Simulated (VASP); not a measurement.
# HC18Cl in VASP: notebook

HC18Cl is run at these levels: PBE; tasks: single point.

Everything below comes from runs of VASP 6.6.1. Logs are shortened: lines on timing, memory, paths and dates and some standing lists are left out, and cuts for length are marked.

## (1) The cell of the first run

The cell holds a slab with vacuum, 20 atoms: a = 7.398 Å, b = 7.398 Å, c = 13.000 Å, α = 90.00°, β = 90.00°, γ = 120.00°.

## (2) Single point, PBE

INCAR

```
  ALGO = Normal
  EDIFF = 1E-7
  ENCUT = 520
  GGA = PE
  ISIF = 2
  ISMEAR = 0
  LASPH = T
  LCHARG = T
  LELF = T
  LREAL = Auto
  LVHAR = T
  LWAVE = F
  NBANDS = 56
  NELM = 100
  PREC = Accurate
  SIGMA = 0.02
```

KPOINTS

```
k-points
0
Gamma
  2 2 1
```

POSCAR

```
HC18Cl
1.0
    7.3980000000      0.0000000000      0.0000000000
   -3.6990000000      6.4068560000      0.0000000000
    0.0000000000      0.0000000000     13.0000000000
C Cl H
18 1 1
Direct
   -0.0076242857     -0.0052009909      0.0727513077
    0.2156756250      0.1079273516      0.0727520769
   -0.0077692941      0.3281032069      0.0728444615
    0.2156613867      0.4413070935      0.0731743077
   -0.0076162968      0.6615449138      0.0727875385
    0.2156659838      0.7747561362      0.0729073077
    0.3258042169     -0.0050939181      0.0727994615
    0.5490152368      0.1080069538      0.0727917692
    0.3258244370      0.3281030509      0.0728550769
    0.5490868389      0.4413615664      0.0727668462
    0.3258318853      0.6617127028      0.0731210000
    0.5491113912      0.7747594140      0.0729070769
    0.6590568431     -0.0050920451      0.0727966923
    0.8822732148      0.1079303171      0.0727453077
    0.6590636174      0.3281715712      0.0727380000
    0.8822979199      0.4413617225      0.0727621538
    0.6591160689      0.6615460063      0.0727876923
    0.8823272179      0.7746306457      0.0727661538
    1.1629109522      0.3310825154      0.3693150769
    1.1960957470      0.3898784365      0.2742463846
```

Potentials or basis: VASP PAW PBE potentials, release 64 (C, Cl, H).

Run with:

```bash
$ cat potpaw_PBE.64/C/POTCAR potpaw_PBE.64/Cl/POTCAR potpaw_PBE.64/H/POTCAR > POTCAR
$ mpirun -np 1 vasp_std > vasp.out
```

OUTCAR:

```text
EDIFF = 1E-7
   ENCUT = 520
   GGA = PE
   ISIF = 2
   ISMEAR = 0
   LASPH = T
   LREAL = Auto
   NELM = 100
   PREC = Accurate

 ion  position               nearest neighbor table
   1  0.992  0.995  0.073-  18 1.41  14 1.43   2 1.43
   2  0.216  0.108  0.073-   9 1.41   7 1.43   1 1.43
   3  0.992  0.328  0.073-  14 1.41  16 1.43   4 1.43
   4  0.216  0.441  0.073-  11 1.41   9 1.43   3 1.43
   5  0.992  0.662  0.073-  16 1.41  18 1.43   6 1.43
   6  0.216  0.775  0.073-   7 1.41  11 1.43   5 1.43
[... 10 lines left out ...]
  17  0.659  0.662  0.073-  10 1.41  18 1.43  12 1.43
  18  0.882  0.775  0.073-   1 1.41   5 1.43  17 1.43
  19  0.163  0.331  0.369-  20 1.29
  20  0.196  0.390  0.274-  19 1.29

  LATTYP: Found a hexagonal cell.
 ALAT       =     7.3980000000
 C/A-ratio  =     1.7572316842

  Lattice vectors:

 A1 = (   7.3980000000,   0.0000000000,   0.0000000000)
 A2 = (  -3.6990000000,   6.4068560000,   0.0000000000)
 A3 = (   0.0000000000,   0.0000000000,  13.0000000000)

Analysis of symmetry for initial positions (statically):
=====================================================================
 Subroutine PRICEL returns:
 Original cell was already a primitive cell.

 Routine SETGRP: Setting up the symmetry group for a
 hexagonal supercell.

 Subroutine GETGRP returns: Found  1 space group operations
 (whereof  1 operations were pure point group operations)
 out of a pool of 24 trial point group operations.

The static configuration has the point symmetry C_1 .

Analysis of symmetry for dynamics (positions and initial velocities):
=====================================================================
 Subroutine PRICEL returns:
 Original cell was already a primitive cell.

 Routine SETGRP: Setting up the symmetry group for a
 hexagonal supercell.

 Subroutine GETGRP returns: Found  1 space group operations
 (whereof  1 operations were pure point group operations)
 out of a pool of 24 trial point group operations.

The dynamic configuration has the point symmetry C_1 .

 Subroutine INISYM returns: Found  1 space group operations
 (whereof  1 operations are pure point group operations),
 and found     1 'primitive' translations

----------------------------------------------------------------------------------------

                                     Primitive cell
[... 109 lines left out ...]
   NSW    =      0    number of steps for IOM
   IBRION =     -1    ionic relax: 0-MD 1-quasi-New 2-CG
   NFREE  =      0    steps in history (QN), initial steepest desc. (CG)
   ISIF   =      2    stress and relaxation
   ISYM   =      2    0-nonsym 1-usesym 2-fastsym
   POTIM  = 0.5000    time-step for ionic-motion
   TEBEG  =    0.0;   TEEND  =   0.0 temperature during run
   PSTRESS=    0.0 pullay stress
   NELECT =      80.0000    total number of electrons
   NUPDOWN=      -1.0000    fix difference up-down
   EMIN   =  10.00;   EMAX   =-10.00  energy-range for DOS
   EFERMI =   0.00;   METHOD = LEGACY
   ISMEAR =     0;   SIGMA  =   0.02  broadening in eV -4-tet -1-fermi 0-gaus
   EFERMI_NEDOS =   21; number of points for ismear=-14 and -15
   IALGO  =     38    algorithm
   IMIX   =      4    mixing-type and parameters
     AMIX     =   0.40;   BMIX     =  1.00
     AMIX_MAG =   1.60;   BMIX_MAG =  1.00
  volume/ion in A,a.u.               =      30.81       207.91
  Fermi-wavevector in a.u.,A,eV,Ry     =   0.828967  1.566521  9.349739  0.687186
  Thomas-Fermi vector in A             =   1.941434
   LORBIT       =      0    0 simple, 1 ext, 2 COOP (PROOUT), +10 PAW based schemes
   GGA     = PE    functional components
   LHFCALC =     F    Hartree Fock is set to
   AEXX    =    0.0000 exact exchange contribution
   IVDW    =     0    specifies the selected vdW correction
   LEPSILON=     F    determine dielectric tensor
   LRPA    =     F    only Hartree local field effects (RPA)
 non-spin polarized calculation
 Gauss-broadening in eV      SIGMA  =   0.02
  energy-cutoff  :      520.00
  volume of cell :      616.17
 maximum number of plane-waves:     16651
 NGX is ok and might be reduce to    56

 number of electron      80.0000001 magnetization

 Free energy of the ion-electron system (eV)
  ---------------------------------------------------
  ext. energy  EPLUGINS =         0.00000000
  ---------------------------------------------------
  free energy    TOTEN  =      -171.73292228 eV

  energy without entropy =     -171.73292228  energy(sigma->0) =     -171.73292228

 E-fermi :  -1.8775     XC(G=0):  -3.9841

 val. band max:       -1.9518005513   @ k =   0.0000   0.0000   0.0000
 cond. band min:      -1.8031425416   @ k =   0.0000   0.0000   0.0000
 fundamental gap:      0.1486580098
 Fermi energy:        -1.8774582239

 k-point     1 :       0.0000    0.0000    0.0000
  band No.  band energies     occupation
      1     -21.3957      2.00000
      2     -18.8328      2.00000
      3     -18.8211      2.00000
      4     -18.8130      2.00000
      5     -18.8076      2.00000
      6     -18.8016      2.00000
[... 209 lines left out ...]
     51       3.8291      0.00000
     52       3.8724      0.00000
 [bands above 52 left out]

------------------------ aborting loop because EDIFF is reached ----------------------------------------

  FORCE on cell =-STRESS in cart. coord.  units (eV):
  Direction    XX          YY          ZZ          XY          YZ          ZX
  --------------------------------------------------------------------------------------
  -------------------------------------------------------------------------------------
  Total        6.2053486     -3.1762848     -0.2896483      0.1114053      0.0585598      0.0045375
  in kB       16.1351916     -8.2589982     -0.7531454      0.2896768      0.1522677      0.0117984
  external PRESSURE =       2.3743493 kB  Pullay stress =       0.0000000 kB

 VOLUME and BASIS-vectors are now :
 -----------------------------------------------------------------------------
  energy-cutoff  :      520.00
  volume of cell :      616.17
      direct lattice vectors                 reciprocal lattice vectors
     7.398000000  0.000000000  0.000000000     0.135171668  0.078041398  0.000000000
    -3.699000000  6.406856000  0.000000000     0.000000000  0.156082796  0.000000000
     0.000000000  0.000000000 13.000000000     0.000000000  0.000000000  0.076923077

 POSITION                                       TOTAL-FORCE (eV/Angst)
 -----------------------------------------------------------------------------------
      3.66183      6.37353      0.94577        -0.001864     -0.000110     -0.002178
      1.19635      0.69148      0.94578        -0.001456     -0.008054      0.001097
      6.12687      2.10211      0.94698        -0.004424      0.006114     -0.003298
     -0.03693      2.82739      0.95127        -0.003952     -0.002600     -0.002303
      4.89460      4.23842      0.94624         0.002631     -0.002293      0.003182
     -1.27033      4.96375      0.94780        -0.003334     -0.003052     -0.000311
[... 12 lines left out ...]
     -0.01946      2.12120      4.80110         0.002678      0.038648     -0.116562
      0.00856      2.49790      3.56520        -0.003973     -0.032823      0.114473
 -----------------------------------------------------------------------------------
    total drift:                                0.006626     -0.019316      0.040168

  FREE ENERGIE OF THE ION-ELECTRON SYSTEM (eV)
  ---------------------------------------------------
  free  energy   TOTEN  =      -171.7329222817 eV

  energy  without entropy=     -171.7329222760  energy(sigma->0) =     -171.73292228
```

Wall time 6.3 min (1 thread of Intel Xeon Platinum 8375C at 2.90GHz (Ice Lake), shared host); peak memory 0.64 GiB.

What came out:

| Item | Value |
| --- | --- |
| Free energy | -171.7329 eV |
| Largest force | 0.123 eV/Å |
| Band gap on the k mesh | 0.15 eV |

Forces in eV/Å, atoms in the order of the input:
```
C   -0.002  0.000 -0.002
C   -0.001 -0.008  0.001
C   -0.004  0.006 -0.003
C   -0.004 -0.003 -0.002
C    0.003 -0.002  0.003
C   -0.003 -0.003  0.000
C    0.000  0.002 -0.003
C    0.002  0.000 -0.001
C   -0.004  0.006 -0.001
C    0.005 -0.003 -0.001
C   -0.003 -0.002  0.001
C   -0.003 -0.004 -0.004
C    0.000  0.002  0.000
C    0.002  0.003  0.003
C    0.006  0.005  0.002
C    0.004 -0.002 -0.001
C   -0.002 -0.001  0.004
C    0.006 -0.002  0.005
Cl   0.003  0.039 -0.117
H   -0.004 -0.033  0.114
```

Caveat: the k points lie up to 0.49 Å⁻¹ apart; there is no dipole correction, which matters where the two faces differ.

## (3) Single point, PBE

INCAR

```
SYSTEM = HC18Cl
ALGO     = Normal         ! electronic algorithm
EDIFF    = 1E-7           ! SCF threshold, eV
ENCUT    = 520            ! plane-wave cutoff, eV
GGA      = PE             ! functional
ISIF     = 2              ! what is computed and relaxed
ISMEAR   = 0              ! smearing method
LASPH    = .True.         ! aspherical terms in the spheres
LCHARG   = .False.        ! write CHGCAR
LREAL    = Auto         
LWAVE    = .False.        ! write WAVECAR
NBANDS   = 56             ! bands
NELM     = 60             ! most SCF steps
PREC     = Accurate       ! precision mode
SIGMA    = 0.02           ! smearing width, eV
```

KPOINTS

```
k-points
0
Gamma
  2 2 1
  0 0 0
```

POSCAR

```
HC18Cl
1.0
    7.3980000000      0.0000000000      0.0000000000
   -3.6990000000      6.4068560000      0.0000000000
    0.0000000000      0.0000000000     13.0000000000
C Cl H
18 1 1
Direct
   -0.0036167583      0.0008681325      0.0726740769
    0.2204286782      0.1135664669      0.0728804615
   -0.0036691676      0.3342602050      0.0726431538
    0.2204199752      0.4471105641      0.0729708462
   -0.0035709001      0.6676294894      0.0728050769
    0.2204397739      0.7803910374      0.0728424615
    0.3298483485      0.0009435205      0.0728610000
    0.5538442208      0.1137181794      0.0728390769
    0.3298452544      0.3342747207      0.0731030000
    0.5539608250      0.4471160270      0.0729256154
    0.3298489146      0.6677632524      0.0729313077
    0.5538655375      0.7804723565      0.0728500769
    0.6631185844      0.0009903453      0.0727539231
    0.8870867150      0.1136797830      0.0725876923
    0.6631526639      0.3342691017      0.0728240000
    0.8871335710      0.4470927706      0.0727383846
    0.6631861532      0.6676813089      0.0728157692
    0.8871627156      0.7803543579      0.0727575385
    1.1612974569      0.2829852895      0.3685135385
    1.2291368288      0.3316294295      0.2752986923
```

Potentials or basis: VASP PAW PBE potentials, release 64 (C, Cl, H).

Run with:

```bash
$ cat potpaw_PBE.64/C/POTCAR potpaw_PBE.64/Cl/POTCAR potpaw_PBE.64/H/POTCAR > POTCAR
$ mpirun -np 1 vasp_std > vasp.out
```

Wall time 5.8 min (1 thread of Intel Xeon Platinum 8375C at 2.90GHz (Ice Lake), shared host); peak memory 0.64 GiB.

The run converged. Its results:

| Quantity | Value |
| --- | --- |
| Free energy | -171.7327 eV |
| Largest force | 0.120 eV/Å |
| Band gap on the k mesh | 0.15 eV |

Forces on the atoms (eV/Å):
```
C   -0.016 -0.004  0.003
C    0.019  0.000  0.003
C   -0.018  0.004  0.003
C    0.018  0.005  0.000
C   -0.012  0.001 -0.003
C    0.015 -0.003 -0.004
C   -0.020 -0.005  0.004
C    0.013 -0.001 -0.001
C   -0.016  0.002 -0.001
C    0.015  0.001  0.001
C   -0.026 -0.002  0.004
C    0.016 -0.001  0.000
C   -0.017 -0.001  0.002
C    0.019 -0.004 -0.002
C   -0.017  0.002 -0.002
C    0.017  0.003  0.001
C   -0.016  0.000 -0.003
C    0.018  0.000  0.000
Cl   0.033  0.031 -0.111
H   -0.025 -0.027  0.109
```

Levels at points of the mesh, in eV from the valence-band top:
| k point | band 38 | band 39 | band 40 | band 41 | band 42 | band 43 |
| --- | --- | --- | --- | --- | --- | --- |
| (0.00, 0.00, 0.00) | -2.79 | -0.01 | 0.00 | 0.15 | 0.16 | 3.15 |
| (0.50, 0.00, 0.00) | -2.56 | -2.54 | -2.36 | 1.88 | 2.53 | 2.55 |
| (0.00, 0.50, 0.00) | -2.56 | -2.55 | -2.21 | 1.64 | 2.52 | 2.57 |
| (0.50, 0.50, 0.00) | -2.54 | -2.52 | -2.27 | 1.73 | 2.49 | 2.51 |

Caveat: the k points lie up to 0.49 Å⁻¹ apart; there is no dipole correction, which matters where the two faces differ.

## (4) Single point, PBE

INCAR

```
SYSTEM = HC18Cl
PREC = Accurate
ENCUT = 520
EDIFF = 1E-6
ISMEAR = 0
SIGMA = 0.02
LREAL = Auto
LASPH = .True.
NELM = 100
ALGO = Normal
ISIF = 2
LWAVE = .False.
LCHARG = .False.
GGA = PE
NBANDS = 56
```

KPOINTS

```
Automatic mesh
0
Gamma
  2 2 1
  0 0 0
```

POSCAR

```
HC18Cl
1.0
    7.3980000000      0.0000000000      0.0000000000
   -3.6990000000      6.4068560000      0.0000000000
    0.0000000000      0.0000000000     13.0000000000
C Cl H
18 1 1
Direct
   -0.0022821565      0.0041842676      0.0730336923
    0.2215616356      0.1171373291      0.0733160000
   -0.0021976252      0.3376501673      0.0729397692
    0.2215581634      0.4507675840      0.0731225385
   -0.0021579943      0.6709684126      0.0730415385
    0.2215932326      0.7839531589      0.0730625385
    0.3312502425      0.0042250052      0.0731573846
    0.5550053082      0.1172993431      0.0730512308
    0.3312370037      0.3377205606      0.0734680000
    0.5551620671      0.4507629015      0.0732104615
    0.3312212494      0.6710494196      0.0730786154
    0.5550127870      0.7840436870      0.0730776154
    0.6645344027      0.0043323902      0.0730028462
    0.8882677477      0.1173094885      0.0729274615
    0.6645726953      0.3376306569      0.0730496923
    0.8883205404      0.4506789289      0.0729836154
    0.6645882849      0.6710430202      0.0730823077
    0.8883092825      0.7839356777      0.0730274615
    1.2151758541      0.2695641981      0.3676856154
    1.2632980512      0.2825401414      0.2712973846
```

Run with:

```bash
$ cat potpaw_PBE.64/C/POTCAR potpaw_PBE.64/Cl/POTCAR potpaw_PBE.64/H/POTCAR > POTCAR
$ mpirun -np 1 vasp_std > vasp.out
```

Run time: 4.7 min. Hardware: 1 thread of Intel Xeon Platinum 8375C at 2.90GHz (Ice Lake), shared host; peak memory 0.64 GiB.

It converged, with:

```
Free energy            : -171.7349 eV
Largest force          : 0.125 eV/Å
Band gap on the k mesh : 0.15 eV
```

Forces in eV/Å, atoms in the order of the input:
```
C    0.006 -0.002  0.001
C    0.001 -0.002  0.001
C    0.001 -0.002  0.003
C   -0.002 -0.003 -0.001
C    0.006  0.003 -0.001
C   -0.006  0.009  0.001
C   -0.003 -0.002 -0.002
C   -0.011 -0.002  0.003
C    0.003  0.002 -0.003
C   -0.004 -0.004  0.001
C    0.003  0.003  0.004
C    0.000 -0.004  0.002
C    0.001  0.003 -0.001
C   -0.004  0.001 -0.002
C    0.004 -0.002 -0.002
C   -0.002  0.000 -0.001
C    0.005  0.002 -0.004
C   -0.001  0.002  0.003
Cl   0.030  0.007 -0.122
H   -0.029 -0.010  0.118
```

Levels at points of the mesh, in eV from the valence-band top:
```
           k point  band 37  band 38  band 39  band 40  band 41  band 42  band 43  band 44
(0.00, 0.00, 0.00)    -3.15    -2.79    -0.02     0.00     0.15     0.16     3.19     4.29
(0.50, 0.00, 0.00)    -2.59    -2.55    -2.53    -2.35     1.86     2.49     2.53     2.62
(0.00, 0.50, 0.00)    -2.59    -2.58    -2.56    -2.20     1.61     2.55     2.58     2.63
(0.50, 0.50, 0.00)    -2.61    -2.54    -2.52    -2.30     1.77     2.47     2.51     2.67
```

Caveat: the k points lie up to 0.49 Å⁻¹ apart; there is no dipole correction, which matters where the two faces differ.

(Continued in part 2 of 2.)
